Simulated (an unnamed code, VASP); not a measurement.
## Two plane-wave programs on PbF2

Contents of INCAR:

```
  ALGO = Normal
  EDIFF = 1E-6
  ENCUT = 520
  GGA = PE
  ISIF = 2
  ISMEAR = 0
  IVDW = 12
  LASPH = True
  LCHARG = False
  LREAL = False
  LWAVE = False
  NBANDS = 21
  NELM = 80
  PREC = Accurate
  SIGMA = 0.05
```

The input KPOINTS:

```
k-points
0
Gamma
  8 8 8
```

Contents of POSCAR:

```
PbF2
1.0
    0.0000000000      2.9698500000      2.9698500000
    2.9698500000      0.0000000000      2.9698500000
    2.9698500000      2.9698500000      0.0000000000
Pb F
1 2
Direct
    0.0000000000      0.0000000000     -0.0673434685
    0.2500000000      0.2500000000      0.2500000000
    0.7500000000      0.7500000000      0.7500000000
```

Input for the unnamed code:

```yaml
crystal:
  lattice:
    - [0.0, 2.96985, 2.96985]
    - [2.96985, 0.0, 2.96985]
    - [2.96985, 2.96985, 0.0]
  atoms:
    - { symbol: Pb, position: [0.0, 0.0, -0.0673434685] }
    - { symbol: F, position: [0.25, 0.25, 0.25] }
    - { symbol: F, position: [0.75, 0.75, 0.75] }
basis:
  ecutwfc: 420
kpoints:
  mp_grid: { grid: [8, 8, 8] }
hamiltonian:
  xc: pbe
  dispersion: d3bj
scf:
  occupations: { method: gaussian, width: 0.05 }
output:
  forces: true
  stress: true
  eigenvalues: true
```

Alike in both runs: task single point; functional PBE; dispersion D3(BJ); k mesh 8 × 8 × 8; occupations gaussian, width 0.05 eV; no spin polarisation.

|  | VASP | unnamed code |
| --- | --- | --- |
| version | VASP 6.6.1 | unnamed code |
| potentials or method | VASP PAW PBE potentials, release 64 (Pb_d, F) | scalar-relativistic, plane waves, PAW |
| plane-wave cutoff (eV) | 520 | 420 |
| valence electrons in the cell | 28 | 28 |

|  | VASP | unnamed code | unnamed code less VASP |
| --- | --- | --- | --- |
| gap on the k mesh at the Fermi level (eV) | 4.42 | 4.42 | +0.003 |
| least direct gap on the mesh (eV) | 4.64 | 4.64 | +0.003 |
| pressure (GPa) | 2.5 | 2.7 | +0.18 |
| traceless stress, the component that is largest in VASP (GPa) | 1.16 | 1.11 | -0.053 |
| rms of the force components (eV/Å) | 0.278 | 0.267 | -0.0107 |

Atom by atom the forces differ by 0.011 eV/Å (rms over components).

Spin-orbit coupling is off throughout.

How long it took:

- unnamed code: 8.6 s of wall time on 1 thread (processor not recorded), started by `dft run input.yaml --threads 1 --pin off --max-ram 1228MiB --backend cpu --events-out ev --progress --plain --runs-dir out`.

Each time is that of a single run on a host shared with other jobs, which can slow it. A time includes anything else that the run computed. The unnamed code was a development build. These times show the scale of the cost.
